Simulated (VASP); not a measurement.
A run of VASP 6.6.1 is set up as follows.

The input INCAR:

```
ALGO = Normal ; EDIFF = 1E-6
ENCUT = 600 ; GGA = PE
GGA_COMPAT = False ; ISIF = 2
ISMEAR = 0 ; LASPH = True
LCHARG = False ; LREAL = False
LWAVE = False ; NBANDS = 20
NELM = 120 ; PREC = Accurate
SIGMA = 0.1
```

Contents of KPOINTS:

```
k-points
0
Gamma
  3 3 4
```

Contents of POSCAR:

```
Mg3C
1.0
    5.7051844073      0.0000000000      0.0000000000
   -2.8525922037      4.9408346300      0.0000000000
    0.0000000000      0.0000000000      5.2918086457
Mg C
6 2
Direct
    0.3098915640      0.0000000000      0.2500000000
    0.3098915640      0.3098915640      0.7500000000
    0.0000000000      0.3098915640      0.2500000000
    0.6901084360      0.0000000000      0.7500000000
    0.6901084360      0.6901084360      0.2500000000
    0.0000000000      0.6901084360      0.7500000000
    0.0000000000      0.0000000000      0.0000000000
    0.0000000000      0.0000000000      0.5000000000
```

Potentials or basis: VASP PAW PBE potentials, release 64 (Mg, C).

Launch:

```bash
$ cat potpaw_PBE.64/Mg/POTCAR potpaw_PBE.64/C/POTCAR > POTCAR
$ mpirun -np 1 vasp_std > vasp.out
```

(1) What does it give for the pressure?

(2) Predict the largest force.

## Answers

(1) -0.2 GPa.

(2) 0.005 eV/Å.

Caveat: the k points lie up to 0.42 Å⁻¹ apart, too coarse for converged energies and pressures of a metal.

Run time: the PBE single point behind this (8 atoms in its input) took 1.9 min of wall time on one MPI rank of Intel Xeon 8481C. The host was shared with other jobs, which can slow a run.
